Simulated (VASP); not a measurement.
The system is V.

```
V
1.0
    -1.51329    1.51329    1.51329
     1.51329   -1.51329    1.51329
     1.51329    1.51329   -1.51329
V
1
Direct
  0.00000 0.00000 0.00000
```

Base run:

```yaml
Program: VASP 6.6.1
Functional: PBE
Potentials_or_basis: VASP PAW PBE potentials, release 64 (V_sv)
Cutoff: 500 eV
k_mesh: 12 × 12 × 12
Occupations: fermi-dirac, width 0.1 eV
Spin: collinear spin, ferromagnetic start
Starting_moments: "[0.75] μB"
Fixed_moment: 0.75 μB
```

Its results: pressure -2.4 GPa; site moments V +0.61 μB.

Problem. The run is repeated on the same cell with these changes: fixed moment from 0.75 μB to 0.45 μB; moments at the start from [0.75] to [0.45]. What comes out?

Solution. Pressure -4.0 GPa; site moments V +0.37 μB.

Caveats: the total moment is fixed, so each spin has its own Fermi level and the state may be an excited one; the cell stands under tension (at least some runs).

Cost: of two timed runs behind this (PBE single point), the shorter took 18 s of wall time and the longer 24 s, on one MPI rank of Intel Xeon 8481C. Launch command: `mpirun -np 1 vasp_std > vasp.out`. The hosts were shared with other jobs.
